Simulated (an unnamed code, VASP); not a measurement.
## KBr: VASP beside the unnamed code

```
CELL_PARAMETERS angstrom
4.59549 0.00000 0.00000
-2.29775 3.97981 0.00000
0.00000 0.00000 8.02577
ATOMIC_POSITIONS crystal
K 0.00000 0.00000 0.00000
K 0.00000 0.00000 0.50000
Br 0.33333 0.66667 0.25000
Br 0.66667 0.33333 0.75000
```

Alike in both runs: task single point; functional PBE; k mesh 6 × 6 × 4; no spin polarisation.

```csv
,VASP,unnamed code
version,VASP 6.6.1,unnamed code
potentials or method,"VASP PAW PBE potentials, release 64 (K_sv, Br)","plane waves, PAW"
plane-wave cutoff (eV),520,420
occupations,"gaussian, width 0.01 eV",fixed
valence electrons in the cell,32,32
```

|  | VASP | unnamed code | unnamed code less VASP |
| --- | --- | --- | --- |
| gap on the k mesh at the Fermi level (eV) | 4.32 | 4.32 | +0.001 |
| pressure (GPa) | 0.5 | 0.4 | -0.03 |
| traceless stress, the component that is largest in VASP (GPa) | 0.08 | 0.08 | -0.004 |

Run times:

|  | VASP | unnamed code |
| --- | --- | --- |
| wall time | not given | 2 s |
| run on | 1 core | 2 threads |
| processor | Intel Xeon 6975P-C (Granite Rapids) | Arm Neoverse V1 |
| launch command | `mpirun -np 1 vasp_std > vasp.out` | `dft run input.yaml --threads 2 --pin off --max-ram 2764MiB --backend cpu --events-out ev --progress --plain --runs-dir out` |

Each time is that of a single run on a host shared with other jobs, which can slow it. A time includes anything else that the run computed. The unnamed code was a development build. These times show the scale of the cost.
